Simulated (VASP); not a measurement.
# Be7Te (P-6m2) in VASP: notebook, part 2 of 2

VASP 6.6.1. The steps go on from the part before.

### Step 4. Single point, PBE

This run uses another cell than the first one, of 11.49 Å³/atom.

INCAR

```
SYSTEM = Be7Te
PREC = Accurate ; ENCUT = 600
EDIFF = 1E-6 ; ISMEAR = 0
SIGMA = 0.2 ; LREAL = .FALSE.
LASPH = .TRUE. ; NELM = 120
ALGO = Normal ; ISIF = 2
LWAVE = .FALSE. ; LCHARG = .FALSE.
GGA = PE ; NBANDS = 20
GGA_COMPAT = .FALSE.
```

KPOINTS

```
Automatic mesh
0
G
  4 4 4
  0 0 0
```

POSCAR

```
Be7Te
1.0
    5.4027606254     -0.0000000029      0.0000000000
   -2.7013803102      4.6789279536      0.0000000000
    0.0000000000      0.0000000000      3.6352543356
Be Te
7 1
Direct
    0.9565332080      0.4782666040      0.0000000000
    0.5217333960      0.0434667920      0.0000000000
    0.5217333960      0.4782666040      0.0000000000
    0.2074467267      0.7925532733      0.5000000000
    0.2074467267      0.4148934534      0.5000000000
    0.5851065466      0.7925532733      0.5000000000
    0.6666666667      0.3333333333      0.5000000000
    0.0000000000      0.0000000000      0.0000000000
```

On the command line:

```console
$ cat potpaw_PBE.64/Be/POTCAR potpaw_PBE.64/Te/POTCAR > POTCAR
$ mpirun -np 1 vasp_std > vasp.out
```

It took 23 s on 1 thread of Intel Xeon 6975P-C (Granite Rapids), shared host; peak memory 0.25 GiB.

Results (log left out):

- Free energy: -24.9063 eV
- Pressure: -0.2 GPa
- Largest force: 0.034 eV/Å
- Band gap on the k mesh: zero (bands 10 and 11 overlap by 1.79 eV)

Forces on the atoms (eV/Å):
```
Be   0.016  0.009  0.000
Be   0.000 -0.019  0.000
Be  -0.016  0.009  0.000
Be  -0.029  0.017  0.000
Be   0.000 -0.034  0.000
Be   0.029  0.017  0.000
Be   0.000  0.000  0.000
Te   0.000  0.000  0.000
```

Levels at points of the mesh, in eV from the Fermi level:
```
           k point  band 6  band 7  band 8  band 9  band 10  band 11  band 12  band 13  band 14  band 15
(0.00, 0.00, 0.00)   -4.41   -4.41   -3.70    0.79     0.79     2.74     2.74     3.22     3.74     4.19
(0.50, 0.00, 0.00)   -2.63   -1.82   -1.50   -1.36    -0.32     0.20     0.88     1.41     2.10     2.52
(0.00, 0.00, 0.50)   -4.67   -3.40   -3.32   -3.32    -1.22    -1.00    -1.00    -0.76    -0.76     6.16
(0.50, 0.00, 0.50)   -4.87   -4.45   -3.80   -0.56     0.42     0.69     0.90     1.35     2.69     2.92
```

Caveat: the k points lie up to 0.43 Å⁻¹ apart, too coarse for converged energies and pressures of a metal; spin-orbit coupling is left out, which moves the levels of the heavy elements.

### Step 5. Single point, PBE

This run uses another cell than the first one, of 11.50 Å³/atom.

INCAR

```
SYSTEM = Be7Te
PREC     = Accurate       ! precision mode
ENCUT    = 600            ! plane-wave cutoff, eV
EDIFF    = 1E-6           ! SCF threshold, eV
ISMEAR   = 0              ! smearing method
SIGMA    = 0.2            ! smearing width, eV
LREAL    = .False.        ! projectors in reciprocal space
LASPH    = .True.         ! aspherical terms in the spheres
NELM     = 120            ! most SCF steps
ALGO     = Normal         ! electronic algorithm
ISIF     = 2              ! what is computed and relaxed
LWAVE    = .False.        ! write WAVECAR
LCHARG   = .False.        ! write CHGCAR
GGA      = PE             ! functional
NBANDS   = 20             ! bands
GGA_COMPAT= .False.
```

KPOINTS

```
Automatic mesh
0
Gamma
  4 4 4
  0 0 0
```

POSCAR

```
Be7Te
1.0
    5.4190112552      0.0000000000      0.0000000000
   -2.7095056276      4.6930014104      0.0000000000
    0.0000000000      0.0000000000      3.6160566404
Be Te
7 1
Direct
    0.4779891944      0.9559783888      0.0000000000
    0.4779891944      0.5220108056      0.0000000000
    0.0440216112      0.5220108056      0.0000000000
    0.4140162087      0.2070081043      0.5000000000
    0.7929918957      0.2070081043      0.5000000000
    0.7929918957      0.5859837913      0.5000000000
    0.3333333333      0.6666666667      0.5000000000
    0.0000000000      0.0000000000      0.0000000000
```

On the command line:

```console
$ cat potpaw_PBE.64/Be/POTCAR potpaw_PBE.64/Te/POTCAR > POTCAR
$ mpirun -np 1 vasp_std > vasp.out
```

Run time: 24 s. Hardware: 1 thread of Intel Xeon 6975P-C (Granite Rapids), shared host; peak memory 0.25 GiB.

Results (log left out):

* Free energy: -24.9048 eV
* Pressure: -0.3 GPa
* Largest force: 0.057 eV/Å
* Band gap on the k mesh: zero (bands 10 and 11 overlap by 1.90 eV)

Forces in eV/Å, atoms in the order of the input:
```
Be   0.000  0.020  0.000
Be   0.017 -0.010  0.000
Be  -0.017 -0.010  0.000
Be   0.050  0.029  0.000
Be  -0.050  0.029  0.000
Be   0.000 -0.057  0.000
Be   0.000  0.000  0.000
Te   0.000  0.000  0.000
```

Stress tensor (GPa, compression positive):
```
-0.47  0.00  0.00
 0.00 -0.47  0.00
 0.00  0.00  0.17
```

Levels at points of the mesh, in eV from the Fermi level:
```csv
k point,band 8,band 9,band 10,band 11,band 12,band 13
"(0.00, 0.00, 0.00)",-3.62,0.82,0.90,2.79,2.79,3.30
"(0.50, 0.00, 0.00)",-1.54,-1.29,-0.37,0.17,0.93,1.48
"(0.00, 0.00, 0.50)",-3.33,-3.33,-1.23,-1.01,-1.01,-0.77
"(0.50, 0.00, 0.50)",-3.80,-0.59,0.41,0.66,0.89,1.32
```

Caveat: the k points lie up to 0.43 Å⁻¹ apart, too coarse for converged energies and pressures of a metal; spin-orbit coupling is left out, which moves the levels of the heavy elements.

### Step 6. Single point, PBE

This run uses another cell than the first one, of 11.48 Å³/atom.

INCAR

```
SYSTEM = Be7Te
ALGO = Normal ; EDIFF = 1E-6
ENCUT = 600 ; GGA = PE
GGA_COMPAT = .False. ; ISIF = 2
ISMEAR = 0 ; LASPH = .True.
LCHARG = .False. ; LREAL = .False.
LWAVE = .False. ; NBANDS = 20
NELM = 120 ; PREC = Accurate
SIGMA = 0.2
```

KPOINTS

```
k-points
0
Gamma
  4 4 4
  0 0 0
```

POSCAR

```
Be7Te
1.0
    5.4452118538      0.0000000000      0.0000000000
   -2.7226059269      4.7156917944      0.0000000000
    0.0000000000      0.0000000000      3.5754668575
Be Te
7 1
Direct
    0.5229918480      0.0459836961      0.0000000000
    0.5847982913      0.7923991457      0.5000000000
   -0.0459836961      0.4770081520      0.0000000000
    0.2076008543      0.4152017087      0.5000000000
    0.2076008543      0.7923991457      0.5000000000
    0.5229918480      0.4770081520      0.0000000000
    0.6666666667      0.3333333333      0.5000000000
    0.0000000000      0.0000000000      0.0000000000
```

Potentials or basis: VASP PAW PBE potentials, release 64 (Be, Te).

On the command line:

```console
$ cat potpaw_PBE.64/Be/POTCAR potpaw_PBE.64/Te/POTCAR > POTCAR
$ mpirun -np 1 vasp_std > vasp.out
```

Wall time 22 s (1 thread of Intel Xeon 6975P-C (Granite Rapids), shared host); peak memory 0.25 GiB.

Results (log left out):

- Free energy: -24.9004 eV
- Pressure: 0.1 GPa
- Largest force: 0.035 eV/Å
- Band gap on the k mesh: zero (bands 10 and 11 overlap by 2.15 eV)

Forces in eV/Å, atoms in the order of the input:
```
Be   0.000 -0.035  0.000
Be  -0.005 -0.003  0.000
Be   0.030  0.017  0.000
Be   0.000  0.006  0.000
Be   0.005 -0.003  0.000
Be  -0.030  0.017  0.000
Be   0.000  0.000  0.000
Te   0.000  0.000  0.000
```

Stress tensor (GPa, compression positive):
```
-0.06  0.00  0.00
 0.00 -0.06  0.00
 0.00  0.00  0.49
```

Levels at points of the mesh, in eV from the Fermi level:
```tsv
k point	band 7	band 8	band 9	band 10	band 11	band 12	band 13	band 14
(0.00, 0.00, 0.00)	-4.51	-3.45	0.88	1.12	2.89	2.89	3.36	3.84
(0.50, 0.00, 0.00)	-1.94	-1.64	-1.17	-0.46	0.07	1.01	1.67	2.27
(0.00, 0.00, 0.50)	-3.43	-3.37	-3.37	-1.30	-1.02	-1.02	-0.79	-0.79
(0.50, 0.00, 0.50)	-4.48	-3.82	-0.66	0.34	0.61	0.86	1.25	2.60
```

Caveat: the k points lie up to 0.44 Å⁻¹ apart, too coarse for converged energies and pressures of a metal; spin-orbit coupling is left out, which moves the levels of the heavy elements.

### Step 7. Summary

| cell | gap on the mesh (eV) | pressure (GPa) | largest force (eV/Å) |
| --- | --- | --- | --- |
| a = 5.391, b = 5.391, c = 3.640 Å, angles 90.0, 90.0, 120.0°, 8 atoms, atomic positions A | none | -0.1 | 0.01 |
| a = 5.396, b = 5.396, c = 3.626 Å, angles 90.0, 90.0, 120.0°, 8 atoms, atomic positions A | none | 0.1 | 0.05 |
| a = 5.403, b = 5.403, c = 3.635 Å, angles 90.0, 90.0, 120.0°, 8 atoms, atomic positions A | none | -0.2 | 0.03 |
| a = 5.419, b = 5.419, c = 3.616 Å, angles 90.0, 90.0, 120.0°, 8 atoms, atomic positions A | none | -0.3 | 0.06 |
| a = 5.445, b = 5.445, c = 3.575 Å, angles 90.0, 90.0, 120.0°, 8 atoms, atomic positions B | none | 0.1 | 0.03 |

Alike in all rows: task single point; level PBE; potentials or basis VASP PAW PBE potentials, release 64 (Be, Te); no spin polarisation; k mesh 4 × 4 × 4; cutoff (eV) 600; smearing gaussian 0.2 eV.

Caveats: all runs use coarse meshes; spin-orbit coupling is left out, which moves the levels of the heavy elements.

Total energies depend on the potentials used, so only differences within one code and one set of settings carry meaning.
